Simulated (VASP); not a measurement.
Runs of VASP 6.6.1 on Cr. The structure is that of space group Pm-3m (No. 221), or close to it. The cells are those of the table. This isn't the form of Cr at room conditions, which is bcc.

```csv
cell,k mesh,gap on the mesh (eV),pressure (GPa)
"a = 2.385 Å, 1 atom",23 × 23 × 23,none,-9.9
"a = 2.308 Å, 1 atom",46 × 46 × 46,none,(b)
"a = 2.370 Å, 1 atom",23 × 23 × 23,none,-7.0
"a = 2.339 Å, 1 atom",23 × 23 × 23,none,-0.1
"a = 2.324 Å, 1 atom",23 × 23 × 23,none,(a)
```

Alike in all rows: task single point; level PBE; potentials or basis VASP PAW PBE potentials, release 64 (Cr_pv); no spin polarisation; cutoff (eV) 500; smearing fermi-dirac 0.0612256 eV.

Fill in the values left out.

(a) 3.9; (b) 8.3.

Caveats: the run has no spin polarisation; the cell stands under tension (at least some runs); the cell stands under pressure (at least some runs).

A gap of «none» marks levels without a gap at the run's occupations.

Cost: 5 timed runs behind this (PBE single point) needed 58 s to 6.6 min of wall time each (median 61 s), on one MPI rank of AMD EPYC 7R13. Launch command: `mpirun -np 1 vasp_std > vasp.out`. The hosts were shared, so the times are rough.
